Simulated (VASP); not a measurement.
Runs of VASP 6.6.1 on HfO2. The structure is that of space group Fm-3m (No. 225), or close to it. The cells are those of the table. 

```csv
cell,gap on the mesh (eV),pressure (GPa)
"a = 3.641 Å, angles 60.0°, 3 atoms",3.58,-23.2
"a = 3.605 Å, angles 60.0°, 3 atoms",(a),-17.2
"a = 3.664 Å, angles 60.0°, 3 atoms",3.52,-26.6
"a = 3.688 Å, angles 60.0°, 3 atoms",(b),-29.6
"a = 3.593 Å, angles 60.0°, 3 atoms",3.69,-15.0
```

Alike in all rows: task electric field gradients; level LDA; potentials or basis VASP PAW LDA potentials, release 64 (Hf_pv, O); no spin polarisation; k mesh 9 × 9 × 9; cutoff (eV) 520; smearing fermi-dirac 0.01 eV.

Estimate the missing entries.

(a) 3.66; (b) 3.47.

Caveats: the cell stands under tension; spin-orbit coupling is left out, which moves the levels of the heavy elements; an odd mesh through Γ misses points on the zone boundary, where band edges can lie.

A k mesh can miss the band edges, and the runs leave out spin-orbit coupling on Hf.

Timing: 4 timed runs behind this (inputs of 3 atoms) took 19 to 20 s of wall time each, on one MPI rank of AMD EPYC 7R13 (Zen 3). Launch command: `mpirun -np 1 vasp_std > vasp.out`. The hosts were shared with other jobs, which can slow a run.
